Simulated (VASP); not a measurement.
Set up this calculation in VASP 6.6.1, as the native input.

* Task: single point
* Functional: LDA
* Potentials or basis: VASP PAW LDA potentials, release 64 (Sc_sv)
* Cutoff: 520 eV
* k mesh: 8 × 8 × 4
* Occupations: fermi-dirac, width 0.05 eV
* Spin: no spin polarisation
* Dipole correction: no
* Further INCAR settings: ALGO = Normal; EDIFF = 1e-07; NBANDS = 18

The structure of Sc lies in POSCAR:

```
Sc
1.0
    3.3090000000      0.0000000000      0.0000000000
   -1.6545000000      2.8656780611      0.0000000000
    0.0000000000      0.0000000000      5.2733000000
Sc
2
Direct
    0.3333333262      0.6666666525      0.2500000000
    0.6666666631      0.3333333262      0.7500000000
```

These files were run (other wordings do the same):

INCAR

```
SYSTEM = Sc
PREC     = Accurate       ! precision mode
ENCUT    = 520            ! plane-wave cutoff, eV
EDIFF    = 1E-7           ! SCF threshold, eV
ISMEAR   = -1             ! smearing method
SIGMA    = 0.05           ! smearing width, eV
LREAL    = .False.        ! projectors in reciprocal space
LASPH    = .True.         ! aspherical terms in the spheres
NELM     = 80             ! most SCF steps
ALGO     = Normal         ! electronic algorithm
ISIF     = 2              ! what is computed and relaxed
LWAVE    = .False.        ! write WAVECAR
LCHARG   = .True.         ! write CHGCAR
GGA      = CA             ! functional
LELF     = .True.         ! ELF
LVHAR    = .True.       
NBANDS   = 18             ! bands
```

KPOINTS

```
Automatic mesh
0
Gamma
  8 8 4
  0 0 0
```

Potentials or basis: VASP PAW LDA potentials, release 64 (Sc_sv).

Run with:

```bash
$ cat potpaw_LDA.64/Sc_sv/POTCAR > POTCAR
$ mpirun -np 1 vasp_std > vasp.out
```

It gave:

```
Pressure               : -5.3 GPa
Band gap on the k mesh : zero (bands 11 and 12 overlap by 1.31 eV)
```

Caveat: the cell stands under tension.

It took 28 s on 1 thread of Intel(R) Xeon(R) Processor (Emerald Rapids), with other jobs on the host, peak memory 0.16 GiB.
